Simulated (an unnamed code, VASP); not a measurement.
**Two plane-wave programs on BiB**

INCAR

```
PREC = Accurate
ENCUT = 520
EDIFF = 1E-6
ISMEAR = -1
SIGMA = 0.02
LREAL = False
LASPH = True
NELM = 100
ALGO = Normal
ISIF = 2
LWAVE = False
LCHARG = True
GGA = PE
LELF = True
LVHAR = True
NBANDS = 26
```

File KPOINTS:

```
Automatic mesh
0
Gamma
  12 12 6
```

File POSCAR:

```
BiB
1.0
    4.1609172379      0.0000000000      0.0000000000
   -2.0804586190      3.6034600310      0.0000000000
    0.0000000000      0.0000000000      5.5892505331
B Bi
2 2
Direct
    0.3333333333      0.6666666667      0.2500000000
    0.6666666667      0.3333333333      0.7500000000
    0.6666666667      0.3333333333      0.2500000000
    0.3333333333      0.6666666667      0.7500000000
```

Input for the unnamed code:

```yaml
crystal:
  lattice:
    - [4.1609172379, 0.0, 0.0]
    - [-2.080458619, 3.603460031, 0.0]
    - [0.0, 0.0, 5.5892505331]
  atoms:
    - { symbol: B, position: [0.3333333333, 0.6666666667, 0.25] }
    - { symbol: B, position: [0.6666666667, 0.3333333333, 0.75] }
    - { symbol: Bi, position: [0.6666666667, 0.3333333333, 0.25] }
    - { symbol: Bi, position: [0.3333333333, 0.6666666667, 0.75] }
kpoints:
  mp_grid: { grid: [12, 12, 6] }
  band_path:
    path:
      - [[0.0, 0.0, 0.0], [0.5, 1.371578487779e-17, 0.0], [0.3333333333333, 0.3333333333333, 0.0], [0.0, 0.0, 0.0], [0.0, 0.0, 0.5], [0.5, 1.371578487779e-17, 0.5], [0.3333333333333, 0.3333333333333, 0.5], [0.0, 0.0, 0.5]]
      - [[0.5, 1.371578487779e-17, 0.5], [0.5, 1.371578487779e-17, 0.0]]
      - [[0.3333333333333, 0.3333333333333, 0.5], [0.3333333333333, 0.3333333333333, 0.0]]
    npoints: 10
hamiltonian:
  xc: pbe
scf:
  occupations: { method: fermi_dirac, width: 0.02 }
  n_extra_bands: 5
output:
  forces: true
  stress: true
  eigenvalues: true
```

Alike in both runs: task single point; functional PBE; k mesh 12 × 12 × 6; occupations fermi-dirac, width 0.02 eV; no spin polarisation.

|  | VASP | unnamed code |
| --- | --- | --- |
| version | VASP 6.6.1 | unnamed code |
| potentials or method | VASP PAW PBE potentials, release 64 (B, Bi_d) | plane waves, PAW |
| plane-wave cutoff (eV) | 520 | 420 |
| valence electrons in the cell | 36 | 36 |

|  | VASP | unnamed code | unnamed code less VASP |
| --- | --- | --- | --- |
| pressure (GPa) | 1.3 | 1.3 | +0.03 |
| traceless stress, the component that is largest in VASP (GPa) | -2.11 | -2.12 | -0.011 |

Neither program's run includes spin-orbit coupling.

Time and hardware:

|  | unnamed code | VASP |
| --- | --- | --- |
| wall time | 8.8 s | not given |
| run on | 2 threads | 1 core |
| processor | Intel Xeon at 2.7 GHz | AMD EPYC 9R45 (Zen 5) |
| launch command | `dft run input.yaml --threads 2 --pin off --max-ram 2211MiB --backend cpu --events-out ev --progress --plain --runs-dir out` | `mpirun -np 1 vasp_std > vasp.out` |

Each time is that of a single run on a host shared with other jobs, which can slow it. A time includes anything else that the run computed. The unnamed code was a development build. These times show the scale of the cost.
